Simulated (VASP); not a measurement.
Here is a VASP 6.6.1 calculation.

File INCAR:

```
SYSTEM = Cd
PREC     = Accurate       ! precision mode
ENCUT    = 520            ! plane-wave cutoff, eV
EDIFF    = 1E-7           ! SCF threshold, eV
ISMEAR   = 0              ! smearing method
SIGMA    = 0.15           ! smearing width, eV
LREAL    = .False.        ! projectors in reciprocal space
LASPH    = .True.         ! aspherical terms in the spheres
NELM     = 80             ! most SCF steps
ALGO     = Fast           ! electronic algorithm
ISIF     = 2              ! what is computed and relaxed
LWAVE    = .False.        ! write WAVECAR
LCHARG   = .False.        ! write CHGCAR
GGA      = PE             ! functional
NBANDS   = 12             ! bands
```

KPOINTS

```
Automatic mesh
0
Gamma
  18 18 18
  0 0 0
```

POSCAR

```
Cd
1.0
    0.0000000000      2.1968582084      2.3732659225
    2.1968582084      0.0000000000      2.3732659225
    2.1968582084      2.1968582084      0.0000000000
Cd
1
Direct
    0.0000000000      0.0000000000      0.0000000000
```

Potentials or basis: VASP PAW PBE potentials, release 64 (Cd).

Launch:

```console
$ cat potpaw_PBE.64/Cd/POTCAR > POTCAR
$ mpirun -np 1 vasp_std > vasp.out
```

Question: Estimate the band gap on the k mesh.

Answer: Zero (bands 6 and 7 overlap by 3.01 eV).

Question: Estimate the pressure.

Answer: 0.3 GPa.

Stress tensor (GPa, compression positive):
```
 1.26  0.00  0.00
 0.00  1.26  0.00
 0.00  0.00 -1.63
```

The PBE single point behind this took 30 s of wall time on one MPI rank of Intel Xeon 6975P-C (Granite Rapids). The host was shared with other jobs.
